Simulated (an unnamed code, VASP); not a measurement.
**Two plane-wave programs on Al2BAs3**

The input INCAR:

```
  PREC = Accurate
  ENCUT = 600
  EDIFF = 1E-7
  ISMEAR = 0
  SIGMA = 0.1
  LREAL = False
  LASPH = True
  NELM = 60
  ALGO = Normal
  ISIF = 3
  LWAVE = False
  LCHARG = False
  GGA = PE
  IBRION = 2
  NSW = 90
  EDIFFG = -0.04
```

Contents of KPOINTS:

```
regular mesh
0
Gamma
  6 6 6
```

Contents of POSCAR:

```
Al2BAs3
1.0
   -1.8677161800      1.8677161800      7.9240486600
    1.8677161800     -1.8677161800      7.9240486600
    1.8677161800      1.8677161800     -7.9240486600
Al B As
2 1 3
Direct
    0.6666666700      0.6666666700      0.0000000000
    0.3333333300      0.3333333300      0.0000000000
    0.0000000000      0.0000000000      0.0000000000
    0.5833333300      0.0833333300      0.5000000000
    0.2500000000      0.7500000000      0.5000000000
    0.9166666700      0.4166666700      0.5000000000
```

Input for the unnamed code:

```yaml
crystal:
  lattice:
    - [-1.86771618, 1.86771618, 7.92404866]
    - [1.86771618, -1.86771618, 7.92404866]
    - [1.86771618, 1.86771618, -7.92404866]
  atoms:
    - { symbol: Al, position: [0.66666667, 0.66666667, 0.0] }
    - { symbol: Al, position: [0.33333333, 0.33333333, 0.0] }
    - { symbol: B, position: [0.0, 0.0, 0.0] }
    - { symbol: As, position: [0.58333333, 0.08333333, 0.5] }
    - { symbol: As, position: [0.25, 0.75, 0.5] }
    - { symbol: As, position: [0.91666667, 0.41666667, 0.5] }
basis:
  ecutwfc: 420
kpoints:
  mp_grid: { grid: [6, 6, 6] }
hamiltonian:
  xc: pbe
scf:
  occupations: { method: gaussian, width: 0.1 }
  lower_state_search: "off"
output:
  forces: true
  stress: true
  eigenvalues: true
relax:
  adjacent_minimum: "off"
  f_tol: 0.04
  max_steps: 70
  cell: { stress_tol: 0.4 }
```

Alike in both runs: task relaxation of cell and atoms; functional PBE; k mesh 6 × 6 × 6; occupations gaussian, width 0.1 eV; no spin polarisation.

|  | VASP | unnamed code |
| --- | --- | --- |
| version | VASP 6.6.1 | unnamed code |
| potentials or method | VASP PAW PBE potentials, release 64 (Al, B, As) | scalar-relativistic, plane waves, PAW |
| plane-wave cutoff (eV) | 600 | 420 |
| valence electrons in the cell | 24 | 54 |

|  | VASP | unnamed code | unnamed code less VASP |
| --- | --- | --- | --- |
| gap on the k mesh at the Fermi level, each at its own relaxed structure (eV) | 0.82 | 0.84 | +0.019 |
| relaxed volume (Å³/atom) | 20.19 | 20.07 | -0.116 |
| relaxed length of the cell vector where the two differ most in proportion (Å) | 8.776 | 8.781 | +0.0056 |

VASP's potentials hold 24 valence electrons a cell and the unnamed code's 54, so a difference there can come from the potentials and not from the codes.

Cost of the runs:

|  | unnamed code | VASP |
| --- | --- | --- |
| wall time | 49 s | not given |
| run on | 1 thread | 1 core |
| processor | Intel Xeon Platinum 8259CL (Skylake/Cascade Lake) | Intel Xeon 6975P-C (Granite Rapids) |
| launch command | `dft run input.yaml --threads 1 --pin off --max-ram 2560MiB --backend cpu --events-out ev --progress --plain --runs-dir out` | `mpirun -np 1 vasp_std > vasp.out` |

Each run was timed once on a host shared with other jobs, which can slow it. The unnamed code's time covers its whole relaxation, of 5 steps. The unnamed code was a development build. These times show the scale of the cost.
